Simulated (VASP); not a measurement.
# FeAu (R-3m) in VASP: a series of runs

FeAu is run at these levels: PBE; tasks: single point.

Program: VASP 6.6.1. These are calculated values, not measurements. Logs are shortened: lines on timing, memory, paths and dates and some standing lists are left out, and cuts for length are marked.

## (1) The cell of the first run

It takes space group R-3m (No. 166, trigonal). The conventional cell has a = 2.823 Å, b = 2.823 Å, c = 13.408 Å, α = 90.00°, β = 90.00°, γ = 120.00°. Au (site symmetry -3m) has 6 Fe at 2.77 Å and 6 Au at 2.82 Å within 3.6 Å. Fe (site symmetry -3m) has 6 Au at 2.77 Å and 6 Fe at 2.82 Å within 3.6 Å.

## (2) Single point, PBE

The input, INCAR:

```
SYSTEM = FeAu
  PREC = Accurate
  ENCUT = 520
  EDIFF = 1E-6
  ISMEAR = -1
  SIGMA = 0.05
  LREAL = .False.
  LASPH = .True.
  NELM = 60
  ALGO = Fast
  ISIF = 2
  LWAVE = .False.
  LCHARG = .False.
  GGA = PE
  NBANDS = 16
```

The input, KPOINTS:

```
Automatic mesh
0
Gamma
  11 11 11
  0 0 0
```

The input, POSCAR:

```
FeAu
1.0
    1.4117478522      0.8150730025      4.4694532999
   -1.4117478522      0.8150730025      4.4694532999
    0.0000000000     -1.6301460050      4.4694532999
Au Fe
1 1
Direct
    0.0000000000      0.0000000000      0.0000000000
    0.5000000000      0.5000000000      0.5000000000
```

Potentials or basis: VASP PAW PBE potentials, release 64 (Au, Fe).

Run with:

```sh
cat potpaw_PBE.64/Au/POTCAR potpaw_PBE.64/Fe/POTCAR > POTCAR
mpirun -np 1 vasp_std > vasp.out
```

OUTCAR:

```text
SYSTEM = FeAu
   PREC = Accurate
   ENCUT = 520
   EDIFF = 1E-6
   ISMEAR = -1
   LREAL = .False.
   LASPH = .True.
   NELM = 60
   ISIF = 2
   GGA = PE

 ion  position               nearest neighbor table
   1  0.000  0.000  0.000-   2 2.77   2 2.77   2 2.77   2 2.77   2 2.77   2 2.77
   2  0.500  0.500  0.500-   1 2.77   1 2.77   1 2.77   1 2.77   1 2.77   1 2.77

  LATTYP: Found a trigonal (rhomboedric) cell.
 ALAT       =     4.7574561267
 COS(alpha) =     0.8238856747

  Lattice vectors:

 A1 = (   1.4117478522,   0.8150730025,   4.4694532999)
 A2 = (  -1.4117478522,   0.8150730025,   4.4694532999)
 A3 = (   0.0000000000,  -1.6301460050,   4.4694532999)

Analysis of symmetry for initial positions (statically):
=====================================================================
 Subroutine PRICEL returns:
 Original cell was already a primitive cell.

 Routine SETGRP: Setting up the symmetry group for a
 trigonal (rhombohedral) supercell.

 Subroutine GETGRP returns: Found 12 space group operations
 (whereof 12 operations were pure point group operations)
 out of a pool of 12 trial point group operations.

The static configuration has the point symmetry D_3d.

Analysis of symmetry for dynamics (positions and initial velocities):
=====================================================================
 Subroutine PRICEL returns:
 Original cell was already a primitive cell.

 Routine SETGRP: Setting up the symmetry group for a
 trigonal (rhombohedral) supercell.

 Subroutine GETGRP returns: Found 12 space group operations
 (whereof 12 operations were pure point group operations)
 out of a pool of 12 trial point group operations.

The dynamic configuration has the point symmetry D_3d.

 Subroutine INISYM returns: Found 12 space group operations
 (whereof 12 operations are pure point group operations),
 and found     1 'primitive' translations

----------------------------------------------------------------------------------------

                                     Primitive cell

  volume of cell :      30.8574

  direct lattice vectors                    reciprocal lattice vectors
     1.411747852  0.815073003  4.469453300     0.354170895  0.204480661  0.074580337
    -1.411747852  0.815073003  4.469453300    -0.354170895  0.204480661  0.074580337
     0.000000000 -1.630146005  4.469453300     0.000000000 -0.408961323  0.074580337

  length of vectors
     4.757456127  4.757456127  4.757456127     0.415706135  0.415706135  0.415706135

  position of ions in fractional coordinates (direct lattice)
     0.000000000  0.000000000  0.000000000
     0.500000000  0.500000000  0.500000000

  ion indices of the primitive-cell ions
   primitive index   ion index
                 1           1
                 2           2

----------------------------------------------------------------------------------------

 KPOINTS: Automatic mesh

Automatic generation of k-mesh.
 Grid dimensions read from file:
 generate k-points for:   11   11   11

 Generating k-lattice:

  Cartesian coordinates                     Fractional coordinates (reciprocal lattice)
     0.032197354  0.018589151  0.006780031     0.090909091 -0.000000000  0.000000000
    -0.032197354  0.018589151  0.006780031    -0.000000000  0.090909091  0.000000000
     0.000000000 -0.037178302  0.006780031     0.000000000  0.000000000  0.090909091

  Length of vectors
     0.037791467  0.037791467  0.037791467

  Shift w.r.t. Gamma in fractional coordinates (k-lattice)
     0.000000000  0.000000000  0.000000000

 Subroutine IBZKPT returns following result:
 ===========================================

 Found    146 irreducible k-points:

 Following reciprocal coordinates:
            Coordinates               Weight
  0.000000  0.000000  0.000000      1.000000
  0.090909  0.000000  0.000000      6.000000
  0.181818  0.000000  0.000000      6.000000
  0.272727 -0.000000  0.000000      6.000000
  0.363636  0.000000  0.000000      6.000000
  0.454545  0.000000  0.000000      6.000000
[... 16 lines left out ...]
[... 50 lines left out ...]
     16      24.6878      0.00000

 k-point     8 :       0.1818    0.0909    0.0000
  band No.  band energies     occupation
      1      -1.1796      2.00000
      2       1.2041      2.00000
      3       2.0976      2.00000
      4       2.9572      2.00000
      5       3.0020      2.00000
      6       3.7112      2.00000
[... 8 lines left out ...]
     15      22.2535      0.00000
     16      23.2843      0.00000

 k-point     9 :       0.2727    0.0909    0.0000
  band No.  band energies     occupation
      1      -0.2234      2.00000
      2       1.5266      2.00000
      3       1.9726      2.00000
      4       2.4125      2.00000
      5       3.5389      2.00000
      6       3.7336      2.00000
[... 8 lines left out ...]
     15      21.3907      0.00000
     16      22.1100      0.00000
[... 172 lines left out ...]
 k-point    19 :       0.3636    0.1818    0.0000
  band No.  band energies     occupation
      1       0.7965      2.00000
      2       1.6250      2.00000
      3       1.7963      2.00000
      4       2.2206      2.00000
      5       3.2483      2.00000
      6       4.6980      2.00000
[... 8 lines left out ...]
     15      18.7083      0.00000
     16      19.0120      0.00000

 k-point    20 :       0.4545    0.1818    0.0000
  band No.  band energies     occupation
      1       1.2686      2.00000
      2       1.4723      2.00000
      3       2.2604      2.00000
      4       2.5222      2.00000
      5       2.9536      2.00000
      6       5.2543      2.00000
[... 8 lines left out ...]
     15      17.7866      0.00000
     16      18.4241      0.00000

 k-point    21 :      -0.4545    0.1818   -0.0000
  band No.  band energies     occupation
      1       1.0964      2.00000
      2       1.4883      2.00000
      3       2.6381      2.00000
      4       2.7404      2.00000
      5       3.1787      2.00000
      6       5.2264      2.00000
[... 8 lines left out ...]
     15      16.8353      0.00000
     16      18.1473      0.00000

 k-point    22 :      -0.3636    0.1818   -0.0000
  band No.  band energies     occupation
      1       1.0728      2.00000
      2       1.5446      2.00000
      3       2.5335      2.00000
      4       2.7349      2.00000
      5       3.2139      2.00000
      6       5.2949      2.00000
[... 8 lines left out ...]
     15      16.4556      0.00000
     16      17.6565      0.00000

 k-point    23 :      -0.2727    0.1818   -0.0000
  band No.  band energies     occupation
      1       1.1770      2.00000
      2       1.6897      2.00000
      3       1.9824      2.00000
      4       2.5510      2.00000
      5       2.9605      2.00000
      6       5.4180      2.00000
[... 8 lines left out ...]
     15      17.0043      0.00000
     16      17.7137      0.00000

 k-point    24 :      -0.1818    0.1818    0.0000
  band No.  band energies     occupation
      1       0.6750      2.00000
      2       1.6283      2.00000
      3       1.9733      2.00000
      4       2.0394      2.00000
      5       3.2483      2.00000
      6       4.6482      2.00000
[... 8 lines left out ...]
     15      18.0764      0.00000
     16      19.8090      0.00000

 [... further k-points ...]
[... 5 lines left out ...]
  --------------------------------------------------------------------------------------
  -------------------------------------------------------------------------------------
  Total       -2.1718401     -2.1718401     -2.2310003      0.0000000      0.0000000      0.0000000
  in kB     -112.7662504   -112.7662504   -115.8379607      0.0000000      0.0000000      0.0000000
  external PRESSURE =    -113.7901538 kB  Pullay stress =       0.0000000 kB

 VOLUME and BASIS-vectors are now :
 -----------------------------------------------------------------------------
  energy-cutoff  :      520.00
  volume of cell :       30.86
      direct lattice vectors                 reciprocal lattice vectors
     1.411747852  0.815073003  4.469453300     0.354170895  0.204480661  0.074580337
    -1.411747852  0.815073003  4.469453300    -0.354170895  0.204480661  0.074580337
     0.000000000 -1.630146005  4.469453300     0.000000000 -0.408961323  0.074580337

 POSITION                                       TOTAL-FORCE (eV/Angst)
 -----------------------------------------------------------------------------------
      0.00000      0.00000      0.00000         0.000000      0.000000      0.000000
      0.00000      0.00000      6.70418        -0.000000     -0.000000     -0.000000
 -----------------------------------------------------------------------------------
    total drift:                                0.000000     -0.000000      0.000000

  FREE ENERGIE OF THE ION-ELECTRON SYSTEM (eV)
  ---------------------------------------------------
  free  energy   TOTEN  =       -10.0971216177 eV

  energy  without entropy=      -10.0455772614  energy(sigma->0) =      -10.07134944
```

Wall time 4.6 min (1 thread of Intel Xeon Platinum 8259CL at 2.50GHz (Skylake/Cascade Lake), shared host); peak memory 0.27 GiB.

What came out:

- Free energy: -10.0971 eV
- Pressure: -11.4 GPa
- Band gap on the k mesh: zero (an odd number of electrons rules out a gap without spin polarisation)

Stress tensor (GPa, compression positive):
```
-11.28   0.00   0.00
  0.00 -11.28   0.00
  0.00   0.00 -11.58
```

Levels at points of the mesh, in eV from the Fermi level:
| k point | band 7 | band 8 | band 9 | band 10 | band 11 | band 12 | band 13 | band 14 |
| --- | --- | --- | --- | --- | --- | --- | --- | --- |
| (0.00, 0.00, 0.00) | -1.62 | -0.51 | -0.51 | -0.16 | 0.27 | 0.27 | 5.06 | 15.16 |

Caveat: the cell stands under tension; spin-orbit coupling is left out, which moves the levels of the heavy elements; the run has no spin polarisation. Spin polarisation is off, so any magnetic state and its effect on volume and gap are missing.

## (3) Single point, PBE, collinear spin, ferromagnetic start

The input, INCAR:

```
  PREC = Accurate
  ENCUT = 520
  EDIFF = 1E-7
  ISMEAR = -1
  SIGMA = 0.05
  LREAL = False
  LASPH = True
  NELM = 150
  ALGO = Normal
  ISIF = 2
  LWAVE = False
  LCHARG = False
  ISPIN = 2
  MAGMOM = 0 3
  LORBIT = 11
  LMAXMIX = 4
  GGA = PE
  NBANDS = 20
```

The input, KPOINTS:

```
regular mesh
0
Gamma
  11 11 11
```

POSCAR is that of step 2.

Potentials or basis: VASP PAW PBE potentials, release 64 (Au, Fe).

Run with:

```sh
cat potpaw_PBE.64/Au/POTCAR potpaw_PBE.64/Fe/POTCAR > POTCAR
mpirun -np 1 vasp_std > vasp.out
```

Wall time 6.9 min (1 thread of Intel Xeon Platinum 8259CL at 2.50GHz (Skylake/Cascade Lake), shared host); peak memory 0.35 GiB.

Results (log left out):

```yaml
Free_energy: -10.9960 eV
Pressure: -1.3 GPa
Net_moment: 2.90 μB per cell
Site_moments: Au +0.04; Fe +2.89 μB
Valence_electrons_inside_the_program's_atomic_spheres: Au 9.74; Fe 6.83
```

Stress tensor (GPa, compression positive):
```
-1.76  0.00  0.00
 0.00 -1.76  0.00
 0.00  0.00 -0.31
```

Levels at points of the mesh, in eV from the Fermi level:
Spin up:
| k point | band 8 | band 9 | band 10 | band 11 | band 12 | band 13 | band 14 | band 15 |
| --- | --- | --- | --- | --- | --- | --- | --- | --- |
| (0.00, 0.00, 0.00) | -2.29 | -2.29 | -1.62 | -1.62 | -0.70 | 4.14 | 14.81 | 17.10 |
Spin down:
```
           k point  band 4  band 5  band 6  band 7  band 8  band 9  band 10  band 11  band 12  band 13
(0.00, 0.00, 0.00)   -4.85   -3.42   -3.42   -1.26   -0.61    0.30     0.30     1.23     1.23     5.13
```

Caveat: spin-orbit coupling is left out, which moves the levels of the heavy elements.

## (4) Single point, PBE, collinear spin, ferromagnetic start

The input, INCAR:

```
PREC = Accurate
ENCUT = 520
EDIFF = 1E-7
ISMEAR = -1
SIGMA = 0.05
LREAL = F
LASPH = T
NELM = 150
ALGO = Fast
ISIF = 2
LWAVE = F
LCHARG = T
ISPIN = 2
MAGMOM = 0 2.3
LORBIT = 11
LMAXMIX = 4
GGA = PE
LELF = T
LVHAR = T
NBANDS = 20
```

The input, KPOINTS:

```
Automatic mesh
0
Gamma
  11 11 11
```

POSCAR is that of step 3.

Run with:

```sh
cat potpaw_PBE.64/Au/POTCAR potpaw_PBE.64/Fe/POTCAR > POTCAR
mpirun -np 1 vasp_std > vasp.out
```

It took 7.7 min on 1 thread of Intel Xeon Platinum 8259CL at 2.50GHz (Skylake/Cascade Lake), shared host; peak memory 0.35 GiB.

The run converged. Its results:

| Quantity | Value |
| --- | --- |
| Free energy | -10.9960 eV |
| Pressure | -1.3 GPa |
| Net moment | 2.90 μB per cell |
| Site moments | Au +0.04; Fe +2.89 μB |
| Valence electrons inside the program's atomic spheres | Au 9.74; Fe 6.83 |

Stress tensor (GPa, compression positive):
```
-1.76  0.00  0.00
 0.00 -1.76  0.00
 0.00  0.00 -0.31
```

Levels at points of the mesh, in eV from the Fermi level:
Spin up:
| k point | band 8 | band 9 | band 10 | band 11 | band 12 | band 13 | band 14 | band 15 |
| --- | --- | --- | --- | --- | --- | --- | --- | --- |
| (0.00, 0.00, 0.00) | -2.29 | -2.29 | -1.62 | -1.62 | -0.70 | 4.14 | 14.81 | 17.10 |
Spin down:
```tsv
k point	band 5	band 6	band 7	band 8	band 9	band 10	band 11	band 12
(0.00, 0.00, 0.00)	-3.42	-3.42	-1.26	-0.61	0.30	0.30	1.23	1.23
```

Caveat: spin-orbit coupling is left out, which moves the levels of the heavy elements.

## (5) Single point, PBE, collinear spin, ferromagnetic start

This run uses another cell than the first one, of 15.74 Å³/atom.

The input, INCAR:

```
SYSTEM = FeAu
PREC     = Accurate       ! precision mode
ENCUT    = 520            ! plane-wave cutoff, eV
EDIFF    = 1E-6           ! SCF threshold, eV
ISMEAR   = -1             ! smearing method
SIGMA    = 0.05           ! smearing width, eV
LREAL    = .FALSE.        ! projectors in reciprocal space
LASPH    = .TRUE.         ! aspherical terms in the spheres
NELM     = 150            ! most SCF steps
ALGO     = Normal         ! electronic algorithm
ISIF     = 2              ! what is computed and relaxed
LWAVE    = .FALSE.        ! write WAVECAR
LCHARG   = .FALSE.        ! write CHGCAR
ISPIN    = 2              ! spin polarisation
MAGMOM   = 0 3            ! initial moments
LORBIT   = 11             ! projections on sites
LMAXMIX  = 4              ! l up to which the mixer works
GGA      = PE             ! functional
NBANDS   = 20             ! bands
```

The input, KPOINTS:

```
regular mesh
0
G
  11 11 11
  0 0 0
```

The input, POSCAR:

```
FeAu
1.0
    1.4210974482      0.8204709943      4.4990531910
   -1.4210974482      0.8204709943      4.4990531910
    0.0000000000     -1.6409419885      4.4990531910
Au Fe
1 1
Direct
    0.0000000000      0.0000000000      0.0000000000
    0.5000000000      0.5000000000      0.5000000000
```

Run with:

```sh
cat potpaw_PBE.64/Au/POTCAR potpaw_PBE.64/Fe/POTCAR > POTCAR
mpirun -np 1 vasp_std > vasp.out
```

Run time: 8.3 min. Hardware: 1 thread of Intel Xeon 8259CL, shared host; peak memory 0.35 GiB.

The run converged. Its results:

* Free energy: -10.9862 eV
* Pressure: -3.9 GPa
* Net moment: 2.92 μB per cell
* Site moments: Au +0.04; Fe +2.92 μB
* Valence electrons inside the program's atomic spheres: Au 9.72; Fe 6.80

Stress tensor (GPa, compression positive):
```
-4.44  0.00  0.00
 0.00 -4.44  0.00
 0.00  0.00 -2.85
```

Levels at points of the mesh, in eV from the Fermi level:
Spin up:
```tsv
k point	band 9	band 10	band 11	band 12	band 13	band 14
(0.00, 0.00, 0.00)	-2.31	-1.66	-1.66	-0.65	4.00	14.80
```
Spin down:
```
           k point  band 5  band 6  band 7  band 8  band 9  band 10  band 11  band 12
(0.00, 0.00, 0.00)   -3.37   -3.37   -1.23   -0.57    0.30     0.30     1.21     1.21
```

Caveat: the cell stands under tension; spin-orbit coupling is left out, which moves the levels of the heavy elements.

## (6) Single point, PBE, collinear spin, ferromagnetic start

This run uses another cell than the first one, of 16.05 Å³/atom.

The input, INCAR:

```
ALGO     = Fast           # electronic algorithm
EDIFF    = 1E-7           # SCF threshold, eV
ENCUT    = 520            # plane-wave cutoff, eV
GGA      = PE             # functional
ISIF     = 2              # what is computed and relaxed
ISMEAR   = -1             # smearing method
ISPIN    = 2              # spin polarisation
LASPH    = True           # aspherical terms in the spheres
LCHARG   = True           # write CHGCAR
LELF     = True           # ELF
LMAXMIX  = 4              # l up to which the mixer works
LORBIT   = 11             # projections on sites
LREAL    = False          # projectors in reciprocal space
LVHAR    = True         
LWAVE    = False          # write WAVECAR
MAGMOM   = 0 3            # initial moments
NBANDS   = 20             # bands
NELM     = 150            # most SCF steps
PREC     = Accurate       # precision mode
SIGMA    = 0.05           # smearing width, eV
```

The input, KPOINTS:

```
k-points
0
Gamma
  11 11 11
```

The input, POSCAR:

```
FeAu
1.0
    1.4303256123      0.8257988773      4.5282686407
   -1.4303256123      0.8257988773      4.5282686407
    0.0000000000     -1.6515977546      4.5282686407
Au Fe
1 1
Direct
    0.0000000000      0.0000000000      0.0000000000
    0.5000000000      0.5000000000      0.5000000000
```

Potentials or basis: VASP PAW PBE potentials, release 64 (Au, Fe).

Run with:

```sh
cat potpaw_PBE.64/Au/POTCAR potpaw_PBE.64/Fe/POTCAR > POTCAR
mpirun -np 1 vasp_std > vasp.out
```

It took 9.6 min on 1 thread of Intel Xeon 8259CL, shared host; peak memory 0.36 GiB.

The run converged. Its results:

* Free energy: -10.9669 eV
* Pressure: -6.2 GPa
* Net moment: 2.94 μB per cell
* Site moments: Au +0.03; Fe +2.94 μB
* Valence electrons inside the program's atomic spheres: Au 9.70; Fe 6.78

Stress tensor (GPa, compression positive):
```
-6.78  0.00  0.00
 0.00 -6.78  0.00
 0.00  0.00 -5.10
```

Levels at points of the mesh, in eV from the Fermi level:
Spin up:
```csv
k point,band 7,band 8,band 9,band 10,band 11,band 12,band 13,band 14,band 15,band 16
"(0.00, 0.00, 0.00)",-3.20,-2.33,-2.33,-1.70,-1.70,-0.61,3.86,14.78,16.94,17.29
```
Spin down:
```tsv
k point	band 5	band 6	band 7	band 8	band 9	band 10	band 11	band 12
(0.00, 0.00, 0.00)	-3.33	-3.33	-1.20	-0.53	0.30	0.30	1.19	1.19
```

Caveat: the cell stands under tension; spin-orbit coupling is left out, which moves the levels of the heavy elements.

## (7) Summary

```tsv
spin	cell	gap on the mesh (eV)	pressure (GPa)	moment (μB)
off	a = 4.757 Å, angles 34.5°, 2 atoms	none	-11.4	-
collinear, ferromagnetic start	a = 4.757 Å, angles 34.5°, 2 atoms	none	-1.3	2.90
collinear, ferromagnetic start	a = 4.789 Å, angles 34.5°, 2 atoms	none	-3.9	2.92
collinear, ferromagnetic start	a = 4.820 Å, angles 34.5°, 2 atoms	none	-6.2	2.94
```

Alike in all rows: task single point; level PBE; potentials or basis VASP PAW PBE potentials, release 64 (Au, Fe); k mesh 11 × 11 × 11; cutoff (eV) 520; smearing fermi-dirac 0.05 eV.

Caveats: spin-orbit coupling is left out, which moves the levels of the heavy elements; the cell stands under tension (at least some runs).

Total energies depend on the potentials used, so only differences within one code and one set of settings carry meaning.
